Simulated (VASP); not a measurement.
# Si3N4 (Fd-3m) in VASP: notebook

Runs on Si3N4. Level: LDA. Tasks: single point.

All numbers are computed with VASP 6.6.1; they aren't measurements. Logs are shortened: lines on timing, memory, paths and dates and some standing lists are left out, and cuts for length are marked.

### Step 1. The cell of the first run

It takes space group Fd-3m (No. 227, cubic). Conventional cell: a = 7.689 Å, b = 7.689 Å, c = 7.689 Å, α = 90.00°, β = 90.00°, γ = 90.00°. Within 2.5 Å of Si (site symmetry -3m) lie 6 N at 1.87 Å. Si (site symmetry -43m) has 4 N at 1.76 Å within 2.3 Å. Within 2.3 Å of N (site symmetry 3m) lie 4 Si at 1.76 to 1.87 Å.

### Step 2. Single point, LDA

File INCAR:

```
  PREC = Accurate
  ENCUT = 520
  EDIFF = 1E-6
  ISMEAR = 0
  SIGMA = 0.1
  LREAL = False
  LASPH = True
  NELM = 100
  ALGO = Normal
  ISIF = 2
  LWAVE = False
  LCHARG = False
  GGA = CA
  NBANDS = 45
```

File KPOINTS:

```
Automatic mesh
0
Gamma
  4 4 4
```

File POSCAR:

```
Si3N4
1.0
    0.0000000000      3.8447059991      3.8447059991
    3.8447059991      0.0000000000      3.8447059991
    3.8447059991      3.8447059991      0.0000000000
Si N
6 8
Direct
    0.6250000000      0.6250000000      0.1250000000
    0.6250000000      0.1250000000      0.6250000000
    0.1250000000      0.6250000000      0.6250000000
    0.6250000000      0.6250000000      0.6250000000
    0.2500000000      0.2500000000      0.2500000000
    0.0000000000      0.0000000000      0.0000000000
    0.8675701074      0.8675701074      0.8675701074
    0.8527103222      0.3824298926      0.3824298926
    0.3824298926      0.3824298926      0.8527103222
    0.3824298926      0.8527103222      0.3824298926
    0.8675701074      0.8675701074      0.3972896778
    0.8675701074      0.3972896778      0.8675701074
    0.3824298926      0.3824298926      0.3824298926
    0.3972896778      0.8675701074      0.8675701074
```

Potentials or basis: VASP PAW LDA potentials, release 64 (Si, N).

On the command line:

```console
$ cat potpaw_LDA.64/Si/POTCAR potpaw_LDA.64/N/POTCAR > POTCAR
$ mpirun -np 1 vasp_std > vasp.out
```

OUTCAR:

```text
PREC = Accurate
   ENCUT = 520
   EDIFF = 1E-6
   ISMEAR = 0
   LREAL = False
   LASPH = True
   NELM = 100
   ISIF = 2
   GGA = CA

 ion  position               nearest neighbor table
   1  0.625  0.625  0.125-   7 1.87   8 1.87  10 1.87  12 1.87  13 1.87  14 1.87   4 2.72   2 2.72
                             3 2.72   4 2.72   2 2.72   3 2.72
   2  0.625  0.125  0.625-   7 1.87   8 1.87   9 1.87  11 1.87  13 1.87  14 1.87   4 2.72   1 2.72
                             1 2.72   3 2.72   4 2.72   3 2.72
   3  0.125  0.625  0.625-   7 1.87   9 1.87  10 1.87  11 1.87  12 1.87  13 1.87   4 2.72   1 2.72
                             2 2.72   1 2.72   2 2.72   4 2.72
   4  0.625  0.625  0.625-   8 1.87   9 1.87  10 1.87  11 1.87  12 1.87  14 1.87   1 2.72   2 2.72
                             3 2.72   1 2.72   2 2.72   3 2.72
   5  0.250  0.250  0.250-   8 1.76   9 1.76  10 1.76  13 1.76
   6  0.000  0.000  0.000-  11 1.76  12 1.76  14 1.76   7 1.76
   7  0.868  0.868  0.868-   6 1.76   2 1.87   3 1.87   1 1.87
   8  0.853  0.382  0.382-   5 1.76   2 1.87   4 1.87   1 1.87
   9  0.382  0.382  0.853-   5 1.76   3 1.87   4 1.87   2 1.87
  10  0.382  0.853  0.382-   5 1.76   3 1.87   4 1.87   1 1.87
  11  0.868  0.868  0.397-   6 1.76   3 1.87   4 1.87   2 1.87
  12  0.868  0.397  0.868-   6 1.76   3 1.87   4 1.87   1 1.87
  13  0.382  0.382  0.382-   5 1.76   2 1.87   3 1.87   1 1.87
  14  0.397  0.868  0.868-   6 1.76   2 1.87   4 1.87   1 1.87

  LATTYP: Found a face centered cubic cell.
 ALAT       =     7.6894119982

  Lattice vectors:

 A1 = (   0.0000000000,   3.8447059991,   3.8447059991)
 A2 = (   3.8447059991,   0.0000000000,   3.8447059991)
 A3 = (   3.8447059991,   3.8447059991,   0.0000000000)

Analysis of symmetry for initial positions (statically):
=====================================================================
 Subroutine PRICEL returns:
 Original cell was already a primitive cell.

 Routine SETGRP: Setting up the symmetry group for a
 face centered cubic supercell.

 Subroutine GETGRP returns: Found 48 space group operations
 (whereof 24 operations were pure point group operations)
 out of a pool of 48 trial point group operations.

The static configuration has the point symmetry T_d .
 The point group associated with its full space group is O_h .

Analysis of symmetry for dynamics (positions and initial velocities):
=====================================================================
 Subroutine PRICEL returns:
 Original cell was already a primitive cell.

 Routine SETGRP: Setting up the symmetry group for a
 face centered cubic supercell.

 Subroutine GETGRP returns: Found 48 space group operations
 (whereof 24 operations were pure point group operations)
 out of a pool of 48 trial point group operations.

The dynamic configuration has the point symmetry T_d .
 The point group associated with its full space group is O_h .

 Subroutine INISYM returns: Found 48 space group operations
 (whereof 24 operations are pure point group operations),
 and found     1 'primitive' translations

----------------------------------------------------------------------------------------

                                     Primitive cell

  volume of cell :     113.6631

  direct lattice vectors                    reciprocal lattice vectors
     0.000000000  3.844705999  3.844705999    -0.130048956  0.130048956  0.130048956
     3.844705999  0.000000000  3.844705999     0.130048956 -0.130048956  0.130048956
     3.844705999  3.844705999  0.000000000     0.130048956  0.130048956 -0.130048956

  length of vectors
     5.437235367  5.437235367  5.437235367     0.225251399  0.225251399  0.225251399

  position of ions in fractional coordinates (direct lattice)
     0.625000000  0.625000000  0.125000000
     0.625000000  0.125000000  0.625000000
     0.125000000  0.625000000  0.625000000
     0.625000000  0.625000000  0.625000000
     0.250000000  0.250000000  0.250000000
     0.000000000  0.000000000  0.000000000
     0.867570107  0.867570107  0.867570107
     0.852710322  0.382429893  0.382429893
     0.382429893  0.382429893  0.852710322
     0.382429893  0.852710322  0.382429893
     0.867570107  0.867570107  0.397289678
     0.867570107  0.397289678  0.867570107
     0.382429893  0.382429893  0.382429893
     0.397289678  0.867570107  0.867570107

  ion indices of the primitive-cell ions
   primitive index   ion index
                 1           1
                 2           2
                 3           3
                 4           4
                 5           5
                 6           6
                 7           7
                 8           8
                 9           9
                10          10
                11          11
                12          12
                13          13
                14          14

----------------------------------------------------------------------------------------

 KPOINTS: Automatic mesh

Automatic generation of k-mesh.
 Grid dimensions read from file:
 generate k-points for:    4    4    4

 Generating k-lattice:

  Cartesian coordinates                     Fractional coordinates (reciprocal lattice)
    -0.032512239  0.032512239  0.032512239     0.250000000  0.000000000  0.000000000
     0.032512239 -0.032512239  0.032512239     0.000000000  0.250000000  0.000000000
     0.032512239  0.032512239 -0.032512239     0.000000000  0.000000000  0.250000000

  Length of vectors
     0.056312850  0.056312850  0.056312850

  Shift w.r.t. Gamma in fractional coordinates (k-lattice)
     0.000000000  0.000000000  0.000000000

 Subroutine IBZKPT returns following result:
 ===========================================

 Found      8 irreducible k-points:

 Following reciprocal coordinates:
            Coordinates               Weight
  0.000000  0.000000  0.000000      1.000000
  0.250000  0.000000  0.000000      8.000000
  0.500000  0.000000  0.000000      4.000000
  0.250000  0.250000  0.000000      6.000000
  0.500000  0.250000  0.000000     24.000000
 -0.250000  0.250000  0.000000     12.000000
  0.500000  0.500000  0.000000      3.000000
 -0.250000  0.500000  0.250000      6.000000
   k-points           NKPTS =      8   k-points in BZ     NKDIM =      8   number of bands    NBANDS=     45
   number of dos      NEDOS =    301   number of ions     NIONS =     14
   total plane-waves  NPLWV =  64000
   dimension x,y,z NGX =    40 NGY =   40 NGZ =   40
   dimension x,y,z NGXF=    80 NGYF=   80 NGZF=   80
   ions per type =               6   8
   NGX,Y,Z   is equivalent  to a cutoff of  12.23, 12.23, 12.23 a.u.
   NGXF,Y,Z  is equivalent  to a cutoff of  24.46, 24.46, 24.46 a.u.
 SYSTEM =  unknown system
   PREC   = accura    normal or accurate (medium, high low for compatibility)
   ISTART =      0    job   : 0-new  1-cont  2-samecut
   ICHARG =      2    charge: 1-file 2-atom 10-const
   ISPIN  =      1    spin polarized calculation?
   LNONCOLLINEAR =      F non collinear calculations
   LSORBIT =      F    spin-orbit coupling
   LASPH  =      T    aspherical Exc in radial PAW
   ENCUT  =  520.0 eV  38.22 Ry    6.18 a.u.  10.11 10.11 10.11*2*pi/ulx,y,z
   NELM   =    100;   NELMIN=  2; NELMDL= -5     # of ELM steps
   EDIFF  = 0.1E-05   stopping-criterion for ELM
   LREAL  =      F    real-space projection
   EDIFFG = 0.1E-04   stopping-criterion for IOM
   NSW    =      0    number of steps for IOM
   IBRION =     -1    ionic relax: 0-MD 1-quasi-New 2-CG
   NFREE  =      0    steps in history (QN), initial steepest desc. (CG)
   ISIF   =      2    stress and relaxation
   ISYM   =      2    0-nonsym 1-usesym 2-fastsym
   POTIM  = 0.5000    time-step for ionic-motion
   TEBEG  =    0.0;   TEEND  =   0.0 temperature during run
   PSTRESS=    0.0 pullay stress
   NELECT =      64.0000    total number of electrons
   NUPDOWN=      -1.0000    fix difference up-down
   EMIN   =  10.00;   EMAX   =-10.00  energy-range for DOS
   EFERMI =   0.00;   METHOD = LEGACY
   ISMEAR =     0;   SIGMA  =   0.10  broadening in eV -4-tet -1-fermi 0-gaus
   EFERMI_NEDOS =   21; number of points for ismear=-14 and -15
   IALGO  =     38    algorithm
   IMIX   =      4    mixing-type and parameters
     AMIX     =   0.40;   BMIX     =  1.00
     AMIX_MAG =   1.60;   BMIX_MAG =  1.00
  volume/ion in A,a.u.               =       8.12        54.79
  Fermi-wavevector in a.u.,A,eV,Ry     =   1.351850  2.554625 24.864608  1.827497
  Thomas-Fermi vector in A             =   2.479237
   LORBIT       =      0    0 simple, 1 ext, 2 COOP (PROOUT), +10 PAW based schemes
   GGA     = CA    functional components
   LHFCALC =     F    Hartree Fock is set to
   AEXX    =    0.0000 exact exchange contribution
   IVDW    =     0    specifies the selected vdW correction
   LEPSILON=     F    determine dielectric tensor
   LRPA    =     F    only Hartree local field effects (RPA)
 non-spin polarized calculation
 Gauss-broadening in eV      SIGMA  =   0.10
  energy-cutoff  :      520.00
  volume of cell :      113.66
 maximum number of plane-waves:      3119
   NGX = 21   NGY = 21   NGZ = 21

 number of electron      64.0000005 magnetization

 Free energy of the ion-electron system (eV)
  ---------------------------------------------------
  ext. energy  EPLUGINS =         0.00000000
  ---------------------------------------------------
  free energy    TOTEN  =      -125.55394501 eV

  energy without entropy =     -125.55394501  energy(sigma->0) =     -125.55394501

 E-fermi :  10.0013     XC(G=0): -12.6759

 val. band max:        9.4726531140   @ k =   0.0000   0.0000   0.0000
 cond. band min:      12.8548171585   @ k =   0.0000   0.0000   0.0000
 fundamental gap:      3.3821640445
 Fermi energy:        10.0013118400

 k-point     1 :       0.0000    0.0000    0.0000
  band No.  band energies     occupation
      1      -9.5182      2.00000
      2      -6.0307      2.00000
      3      -5.0549      2.00000
      4      -5.0549      2.00000
      5      -5.0549      2.00000
      6      -4.0071      2.00000
[... 36 lines left out ...]
     43      17.5071      0.00000
     44      19.1764      0.00000

 k-point     2 :       0.2500    0.0000    0.0000
  band No.  band energies     occupation
      1      -9.1777      2.00000
      2      -6.5792      2.00000
      3      -5.5575      2.00000
      4      -4.9946      2.00000
      5      -4.9946      2.00000
      6      -4.2717      2.00000
[... 36 lines left out ...]
     43      18.2451      0.00000
     44      18.4549      0.00000

 k-point     3 :       0.5000    0.0000    0.0000
  band No.  band energies     occupation
      1      -8.4858      2.00000
      2      -7.6671      2.00000
      3      -5.6026      2.00000
      4      -4.8428      2.00000
      5      -4.8428      2.00000
      6      -4.5857      2.00000
[... 224 lines left out ...]
     43      20.1540      0.00000
     44      20.1541      0.00000

 k-point     8 :      -0.2500    0.5000    0.2500
  band No.  band energies     occupation
      1      -7.7149      2.00000
      2      -7.7149      2.00000
      3      -6.4613      2.00000
      4      -6.4613      2.00000
      5      -4.3889      2.00000
      6      -4.3889      2.00000
[... 36 lines left out ...]
     43      19.6858      0.00000
     44      19.6858      0.00000
 [bands above 44 left out]

------------------------ aborting loop because EDIFF is reached ----------------------------------------

  FORCE on cell =-STRESS in cart. coord.  units (eV):
  Direction    XX          YY          ZZ          XY          YZ          ZX
  --------------------------------------------------------------------------------------
  -------------------------------------------------------------------------------------
  Total        0.6518392      0.6518392      0.6518392      0.0000000     -0.0000000      0.0000000
  in kB        9.1882261      9.1882261      9.1882261      0.0000000     -0.0000000      0.0000000
  external PRESSURE =       9.1882261 kB  Pullay stress =       0.0000000 kB

 VOLUME and BASIS-vectors are now :
 -----------------------------------------------------------------------------
  energy-cutoff  :      520.00
  volume of cell :      113.66
      direct lattice vectors                 reciprocal lattice vectors
     0.000000000  3.844705999  3.844705999    -0.130048956  0.130048956  0.130048956
     3.844705999  0.000000000  3.844705999     0.130048956 -0.130048956  0.130048956
     3.844705999  3.844705999  0.000000000     0.130048956  0.130048956 -0.130048956

 POSITION                                       TOTAL-FORCE (eV/Angst)
 -----------------------------------------------------------------------------------
      2.88353      2.88353      4.80588        -0.000000     -0.000000     -0.000000
      2.88353      4.80588      2.88353        -0.000000     -0.000000     -0.000000
      4.80588      2.88353      2.88353        -0.000000     -0.000000     -0.000000
      4.80588      4.80588      4.80588        -0.000000     -0.000000     -0.000000
      1.92235      1.92235      1.92235        -0.000000     -0.000000     -0.000000
      0.00000      0.00000      0.00000        -0.000000     -0.000000     -0.000000
      6.67110      6.67110      6.67110         0.008963      0.008963      0.008963
      2.94066      4.74875      4.74875        -0.008963      0.008963      0.008963
      4.74875      4.74875      2.94066         0.008963      0.008963     -0.008963
      4.74875      2.94066      4.74875         0.008963     -0.008963      0.008963
      4.86301      4.86301      6.67110        -0.008963     -0.008963      0.008963
      4.86301      6.67110      4.86301        -0.008963      0.008963     -0.008963
      2.94066      2.94066      2.94066        -0.008963     -0.008963     -0.008963
      6.67110      4.86301      4.86301         0.008963     -0.008963     -0.008963
 -----------------------------------------------------------------------------------
    total drift:                                0.000000      0.000000      0.000000

  FREE ENERGIE OF THE ION-ELECTRON SYSTEM (eV)
  ---------------------------------------------------
  free  energy   TOTEN  =      -125.5539450133 eV

  energy  without entropy=     -125.5539450133  energy(sigma->0) =     -125.55394501
```

Run time: 37 s. Hardware: 1 thread of Intel Xeon 8481C, shared host; peak memory 0.2 GiB.

Results:

- Free energy: -125.5539 eV
- Pressure: 0.9 GPa
- Largest force: 0.016 eV/Å
- Band gap on the k mesh: 3.38 eV

Forces in eV/Å, atoms in the order of the input:
```
Si   0.000  0.000  0.000
Si   0.000  0.000  0.000
Si   0.000  0.000  0.000
Si   0.000  0.000  0.000
Si   0.000  0.000  0.000
Si   0.000  0.000  0.000
N    0.009  0.009  0.009
N   -0.009  0.009  0.009
N    0.009  0.009 -0.009
N    0.009 -0.009  0.009
N   -0.009 -0.009  0.009
N   -0.009  0.009 -0.009
N   -0.009 -0.009 -0.009
N    0.009 -0.009 -0.009
```

Levels at points of the mesh, in eV from the valence-band top:
```csv
k point,band 28,band 29,band 30,band 31,band 32,band 33,band 34,band 35,band 36,band 37
"(0.00, 0.00, 0.00)",-0.16,-0.16,0.00,0.00,0.00,3.38,3.38,3.38,5.04,6.48
"(0.50, 0.00, 0.00)",-0.85,-0.45,-0.45,-0.34,-0.34,4.98,5.74,5.74,6.47,6.91
"(0.50, 0.50, 0.00)",-1.71,-1.12,-1.12,-0.44,-0.44,6.70,6.70,6.99,6.99,7.98
```

### Step 3. Single point, LDA

This run uses another cell than the first one, of 8.43 Å³/atom.

File INCAR:

```
PREC = Accurate ; ENCUT = 520
EDIFF = 1E-7 ; ISMEAR = 0
SIGMA = 0.1 ; LREAL = F
LASPH = T ; NELM = 80
ALGO = Normal ; ISIF = 2
LWAVE = F ; LCHARG = F
GGA = CA ; NBANDS = 45
```

KPOINTS is that of step 2.

File POSCAR:

```
Si3N4
1.0
    0.0000000000      3.8937180000      3.8937180000
    3.8937180000      0.0000000000      3.8937180000
    3.8937180000      3.8937180000      0.0000000000
Si N
6 8
Direct
    0.6250000000      0.6250000000      0.1250000000
    0.6250000000      0.1250000000      0.6250000000
    0.1250000000      0.6250000000      0.6250000000
    0.6250000000      0.6250000000      0.6250000000
    0.2500000000      0.2500000000      0.2500000000
    0.0000000000      0.0000000000      0.0000000000
    0.8675630000      0.8675630000      0.8675630000
    0.8526890000      0.3824370000      0.3824370000
    0.3824370000      0.3824370000      0.8526890000
    0.3824370000      0.8526890000      0.3824370000
    0.8675630000      0.8675630000      0.3973110000
    0.8675630000      0.3973110000      0.8675630000
    0.3824370000      0.3824370000      0.3824370000
    0.3973110000      0.8675630000      0.8675630000
```

Potentials or basis: VASP PAW LDA potentials, release 64 (Si, N).

On the command line:

```console
$ cat potpaw_LDA.64/Si/POTCAR potpaw_LDA.64/N/POTCAR > POTCAR
$ mpirun -np 1 vasp_std > vasp.out
```

Run time: 48 s. Hardware: 1 thread of Intel Xeon 8481C, shared host; peak memory 0.21 GiB.

The run converged. Its results:

| Item | Value |
| --- | --- |
| Free energy | -125.4202 eV |
| Pressure | -10.6 GPa |
| Largest force | 0.113 eV/Å |
| Band gap on the k mesh | 3.22 eV (least direct gap 3.24 eV) |

Forces in eV/Å, atoms in the order of the input:
```
Si   0.000  0.000  0.000
Si   0.000  0.000  0.000
Si   0.000  0.000  0.000
Si   0.000  0.000  0.000
Si   0.000  0.000  0.000
Si   0.000  0.000  0.000
N   -0.065 -0.065 -0.065
N    0.065 -0.065 -0.065
N   -0.065 -0.065  0.065
N   -0.065  0.065 -0.065
N    0.065  0.065 -0.065
N    0.065 -0.065  0.065
N    0.065  0.065  0.065
N   -0.065  0.065  0.065
```

Levels at points of the mesh, in eV from the valence-band top:
```tsv
k point	band 30	band 31	band 32	band 33	band 34	band 35
(0.00, 0.00, 0.00)	-0.02	-0.02	-0.02	3.22	3.22	3.22
(0.50, 0.00, 0.00)	-0.45	-0.31	-0.31	4.82	5.63	5.63
(0.50, 0.50, 0.00)	-1.08	-0.40	-0.40	6.52	6.52	6.82
```

Caveat: the cell stands under tension.
